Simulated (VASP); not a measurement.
# GaN (F-43m) in VASP: notebook, part 2 of 2

VASP 6.6.1.

## (4) Vibrations by perturbation theory, LDA

This run uses another cell than the first one, of 9.70 Å³/atom.

File INCAR:

```
PREC = Accurate
ENCUT = 520
EDIFF = 1E-8
ISMEAR = 0
SIGMA = 0.01
LREAL = False
LASPH = True
NELM = 100
ALGO = Normal
ISIF = 2
LWAVE = False
LCHARG = True
GGA = CA
IBRION = 8
NSW = 1
LEPSILON = True
```

File KPOINTS:

```
regular mesh
0
Gamma
  12 12 12
```

File POSCAR:

```
GaN
1.0
    0.0000000000      2.1328909537      2.1328909537
    2.1328909537      0.0000000000      2.1328909537
    2.1328909537      2.1328909537      0.0000000000
Ga N
1 1
Direct
    0.0000000000      0.0000000000      0.0000000000
    0.7500000000      0.7500000000      0.7500000000
```

Potentials or basis: VASP PAW LDA potentials, release 64 (Ga_d, N).

Launch:

```
> cat potpaw_LDA.64/Ga_d/POTCAR potpaw_LDA.64/N/POTCAR > POTCAR
> mpirun -np 1 vasp_std > vasp.out
```

OUTCAR:

```text
PREC = Accurate
   ENCUT = 520
   EDIFF = 1E-8
   ISMEAR = 0
   LREAL = False
   LASPH = True
   NELM = 100
   ISIF = 2
   GGA = CA
   IBRION = 8
   NSW = 1
   LEPSILON = True

 ion  position               nearest neighbor table
   1  0.000  0.000  0.000-   2 1.85   2 1.85   2 1.85   2 1.85
   2  0.750  0.750  0.750-   1 1.85   1 1.85   1 1.85   1 1.85

  LATTYP: Found a face centered cubic cell.
 ALAT       =     4.2657819074

  Lattice vectors:

 A1 = (   0.0000000000,   2.1328909537,   2.1328909537)
 A2 = (   2.1328909537,   0.0000000000,   2.1328909537)
 A3 = (   2.1328909537,   2.1328909537,   0.0000000000)

Analysis of symmetry for initial positions (statically):
=====================================================================
 Subroutine PRICEL returns:
 Original cell was already a primitive cell.

 Routine SETGRP: Setting up the symmetry group for a
 face centered cubic supercell.

 Subroutine GETGRP returns: Found 24 space group operations
 (whereof 24 operations were pure point group operations)
 out of a pool of 48 trial point group operations.

The static configuration has the point symmetry T_d .

Analysis of symmetry for dynamics (positions and initial velocities):
=====================================================================
 Subroutine PRICEL returns:
 Original cell was already a primitive cell.

 Routine SETGRP: Setting up the symmetry group for a
 face centered cubic supercell.

 Subroutine GETGRP returns: Found 24 space group operations
[... 642 lines left out ...]
          XX          YY          ZZ          XY          YZ          ZX
  --------------------------------------------------------------------------------
  x     0.00000     0.00000     0.00000     0.00000     0.99923     0.00000
  y     0.00000    -0.00000     0.00000     0.00000     0.00000     0.99923
  z     0.00000     0.00000     0.00000     0.99923     0.00000     0.00000

 BORN EFFECTIVE CHARGES (including local field effects) (in |e|, cummulative output)
 ---------------------------------------------------------------------------------
 ion    1
    1     2.56060     0.00000    -0.00000
    2     0.00000     2.56060     0.00000
    3    -0.00000     0.00000     2.56060
 ion    2
    1    -2.56060     0.00000     0.00000
    2     0.00000    -2.56060    -0.00000
    3     0.00000    -0.00000    -2.56060

 INTERNAL STRAIN TENSOR FOR ION    2 for displacements in x,y,z  (eV/Angst):
          X           Y           Z          XY          YZ          ZX
  --------------------------------------------------------------------------------
  x     0.00000    -0.00000    -0.00000     0.00000    18.41378     0.00000
  y     0.00000     0.00000     0.00000     0.00000     0.00000    18.41378
  z    -0.00000    -0.00000     0.00000    18.41378     0.00000     0.00000

 SECOND DERIVATIVES (NOT SYMMETRIZED)
 ------------------------------------
               1X          1Y          1Z          2X          2Y          2Z
  1X   -19.450900    0.000000    0.000000   19.450900    0.000000    0.000000
  1Y     0.000000  -19.450900    0.000000    0.000000   19.450900    0.000000
  1Z     0.000000    0.000000  -19.450900    0.000000    0.000000   19.450900
  2X    19.425896    0.000000    0.000000  -19.425896    0.000000    0.000000
  2Y     0.000000   19.425896    0.000000    0.000000  -19.425896    0.000000
  2Z     0.000000    0.000000   19.425896    0.000000    0.000000  -19.425896

 Eigenvectors and eigenvalues of the dynamical matrix
 ----------------------------------------------------

   1 f  =   20.181128 THz   126.801765 2PiTHz  673.169958 cm-1    83.462400 meV
             X         Y         Z           dx          dy          dz
      0.000000  0.000000  0.000000    -0.409154    0.000000    0.000000
      3.199336  3.199336  3.199336     0.912465    0.000000    0.000000
[... 21 lines left out ...]
   6 f/i=    0.004846 THz     0.030447 2PiTHz    0.161639 cm-1     0.020041 meV
             X         Y         Z           dx          dy          dz
      0.000000  0.000000  0.000000     0.000000    0.000000    0.912465
      3.199336  3.199336  3.199336     0.000000    0.000000    0.409154

--------------------------------------------------------------------------------------------------------

 MACROSCOPIC STATIC DIELECTRIC TENSOR IONIC CONTRIBUTION
 ------------------------------------------------------
           3.145226     0.000000    -0.000000
           0.000000     3.145226    -0.000000
          -0.000000    -0.000000     3.145226
 ------------------------------------------------------

 ELASTIC MODULI CONTR FROM IONIC RELAXATION (kBar)
 Direction    XX          YY          ZZ          XY          YZ          ZX
 --------------------------------------------------------------------------------
 XX          -0.0000     -0.0000     -0.0000      0.0000      0.0000     -0.0000
 YY          -0.0000     -0.0000     -0.0000      0.0000      0.0000     -0.0000
 ZZ          -0.0000     -0.0000     -0.0000      0.0000      0.0000     -0.0000
 XY           0.0000      0.0000      0.0000  -1384.4735      0.0000      0.0000
 YZ           0.0000      0.0000      0.0000      0.0000  -1384.4735     -0.0000
 ZX          -0.0000     -0.0000     -0.0000      0.0000     -0.0000  -1384.4735
 --------------------------------------------------------------------------------

 PIEZOELECTRIC TENSOR IONIC CONTR  for field in x, y, z        (C/m^2)
          XX          YY          ZZ          XY          YZ          ZX
  --------------------------------------------------------------------------------
  x     0.00000     0.00000     0.00000     0.00000    -1.96354    -0.00000
  y    -0.00000    -0.00000    -0.00000     0.00000    -0.00000    -1.96354
  z     0.00000     0.00000     0.00000    -1.96354     0.00000     0.00000
```

It took 6.2 min on 1 thread of Intel Xeon Platinum 8259CL at 2.50GHz (Skylake/Cascade Lake), shared host; peak memory 0.29 GiB.

Results:

```
Electronic dielectric tensor (diagonal)                 : 5.17
Born charges (mean of the diagonal)                     : Ga +2.56; N -2.56 e
Highest phonon frequency at Γ, LO-TO splitting left out : 673 cm⁻¹
```

Phonon frequencies in cm⁻¹ (negative: imaginary):
```csv
q point,frequencies
"(0.000, 0.000, 0.000)",0 0 0 673 673 673
```

Electronic dielectric tensor:
```
5.17 0.00 0.00
0.00 5.17 0.00
0.00 0.00 5.17
```

Born effective charge tensors (e):
atom 1, Ga
```
2.56 0.00 0.00
0.00 2.56 0.00
0.00 0.00 2.56
```
atom 2, N
```
-2.56  0.00  0.00
 0.00 -2.56  0.00
 0.00  0.00 -2.56
```

Caveat: the cell stands under pressure or tension, which shifts response properties.

## (5) Vibrations by perturbation theory, LDA

This run uses another cell than the first one, of 10.25 Å³/atom.

INCAR, as its differences from that of step 4:

```diff
@@ -7,3 +7,3 @@
 LASPH = True
-NELM = 100
+NELM = 60
 ALGO = Normal
@@ -11,3 +11,3 @@
 LWAVE = False
-LCHARG = True
+LCHARG = False
 GGA = CA
```

KPOINTS is that of step 4.

File POSCAR:

```
GaN
1.0
    0.0000000000      2.1723378685      2.1723378685
    2.1723378685      0.0000000000      2.1723378685
    2.1723378685      2.1723378685      0.0000000000
Ga N
1 1
Direct
    0.0000000000      0.0000000000      0.0000000000
    0.7500000000      0.7500000000      0.7500000000
```

Potentials or basis: VASP PAW LDA potentials, release 64 (Ga_d, N).

Launch:

```
> cat potpaw_LDA.64/Ga_d/POTCAR potpaw_LDA.64/N/POTCAR > POTCAR
> mpirun -np 1 vasp_std > vasp.out
```

OUTCAR:

```text
PREC = Accurate
   ENCUT = 520
   EDIFF = 1E-8
   ISMEAR = 0
   LREAL = False
   LASPH = True
   NELM = 60
   ISIF = 2
   GGA = CA
   IBRION = 8
   NSW = 1
   LEPSILON = True

 ion  position               nearest neighbor table
   1  0.000  0.000  0.000-   2 1.88   2 1.88   2 1.88   2 1.88
   2  0.750  0.750  0.750-   1 1.88   1 1.88   1 1.88   1 1.88

  LATTYP: Found a face centered cubic cell.
 ALAT       =     4.3446757370

  Lattice vectors:

 A1 = (   0.0000000000,   2.1723378685,   2.1723378685)
 A2 = (   2.1723378685,   0.0000000000,   2.1723378685)
 A3 = (   2.1723378685,   2.1723378685,   0.0000000000)

Analysis of symmetry for initial positions (statically):
=====================================================================
 Subroutine PRICEL returns:
 Original cell was already a primitive cell.

 Routine SETGRP: Setting up the symmetry group for a
[... 682 lines left out ...]

 SECOND DERIVATIVES (NOT SYMMETRIZED)
 ------------------------------------
               1X          1Y          1Z          2X          2Y          2Z
  1X   -16.586319   -0.000000   -0.000000   16.586319    0.000000    0.000000
  1Y    -0.000000  -16.586319   -0.000000    0.000000   16.586319    0.000000
  1Z    -0.000000   -0.000000  -16.586319    0.000000    0.000000   16.586319
  2X    16.626229    0.000000    0.000000  -16.626229    0.000000    0.000000
  2Y     0.000000   16.626229    0.000000    0.000000  -16.626229    0.000000
  2Z     0.000000    0.000000   16.626229    0.000000    0.000000  -16.626229

 Eigenvectors and eigenvalues of the dynamical matrix
 ----------------------------------------------------

   1 f  =   18.664566 THz   117.272925 2PiTHz  622.582898 cm-1    77.190407 meV
             X         Y         Z           dx          dy          dz
      0.000000  0.000000  0.000000    -0.000000   -0.408526    0.000000
      3.258507  3.258507  3.258507    -0.000000    0.912747    0.000000
[... 21 lines left out ...]
   6 f/i=    0.008363 THz     0.052546 2PiTHz    0.278961 cm-1     0.034587 meV
             X         Y         Z           dx          dy          dz
      0.000000  0.000000  0.000000    -0.000000   -0.912747    0.000000
      3.258507  3.258507  3.258507    -0.000000   -0.408526    0.000000

--------------------------------------------------------------------------------------------------------

 MACROSCOPIC STATIC DIELECTRIC TENSOR IONIC CONTRIBUTION
 ------------------------------------------------------
           3.558367     0.000000    -0.000000
           0.000000     3.558367     0.000000
          -0.000000     0.000000     3.558367
 ------------------------------------------------------

 ELASTIC MODULI CONTR FROM IONIC RELAXATION (kBar)
 Direction    XX          YY          ZZ          XY          YZ          ZX
 --------------------------------------------------------------------------------
 XX          -0.0000     -0.0000     -0.0000      0.0000      0.0000     -0.0000
 YY          -0.0000     -0.0000     -0.0000      0.0000      0.0000     -0.0000
 ZZ          -0.0000     -0.0000     -0.0000      0.0000      0.0000     -0.0000
 XY           0.0000      0.0000      0.0000   -914.1319     -0.0000     -0.0000
 YZ           0.0000      0.0000      0.0000     -0.0000   -914.1319      0.0000
 ZX          -0.0000     -0.0000     -0.0000     -0.0000      0.0000   -914.1319
 --------------------------------------------------------------------------------

 PIEZOELECTRIC TENSOR IONIC CONTR  for field in x, y, z        (C/m^2)
          XX          YY          ZZ          XY          YZ          ZX
  --------------------------------------------------------------------------------
  x     0.00000     0.00000     0.00000    -0.00000    -1.69708    -0.00000
  y    -0.00000    -0.00000    -0.00000    -0.00000     0.00000    -1.69708
  z     0.00000     0.00000     0.00000    -1.69708     0.00000     0.00000
```

OSZICAR:

```text
N       E                     dE             d eps       ncg     rms          rms(c)
DAV:   1     0.846895103369E+02    0.84690E+02   -0.97803E+03  2026   0.256E+03
DAV:   2    -0.961764785209E+01   -0.94307E+02   -0.88653E+02  2095   0.357E+02
[... 182 lines left out ...]
RMM:   5    -0.231411673928E+00   -0.49338E-04   -0.16670E-05 13871   0.400E-02    0.275E-03
RMM:   6    -0.231386840593E+00    0.24833E-04   -0.12802E-06 13917   0.103E-02    0.109E-03
RMM:   7    -0.231380056385E+00    0.67842E-05   -0.37570E-08 14128   0.257E-03    0.246E-04
RMM:   8    -0.231380026907E+00    0.29478E-07   -0.30391E-08 14078   0.743E-04    0.339E-05
RMM:   9    -0.231379721796E+00    0.30511E-06   -0.16080E-08 14324   0.245E-04    0.112E-05
RMM:  10    -0.231379847544E+00   -0.12575E-06   -0.17535E-08 14434   0.117E-04    0.110E-06
RMM:  11    -0.231379842590E+00    0.49535E-08   -0.16087E-08 14184   0.701E-05    0.446E-07
 Linear response finished
```

Run time: 6.7 min. Hardware: 1 thread of Intel Xeon Platinum 8259CL at 2.50GHz (Skylake/Cascade Lake), shared host; peak memory 0.31 GiB.

What came out:

```
Electronic dielectric tensor (diagonal)                 : 5.37
Born charges (mean of the diagonal)                     : Ga +2.59; N -2.59 e
Highest phonon frequency at Γ, LO-TO splitting left out : 623 cm⁻¹
```

Phonon frequencies in cm⁻¹ (negative: imaginary):
```tsv
q point	frequencies
(0.000, 0.000, 0.000)	0 0 0 623 623 623
```

Electronic dielectric tensor:
```
5.37 0.00 0.00
0.00 5.37 0.00
0.00 0.00 5.37
```

Born effective charge tensors (e):
atom 1, Ga
```
2.59 0.00 0.00
0.00 2.59 0.00
0.00 0.00 2.59
```
atom 2, N
```
-2.59  0.00  0.00
 0.00 -2.59  0.00
 0.00  0.00 -2.59
```

Caveat: the cell stands under pressure or tension, which shifts response properties.
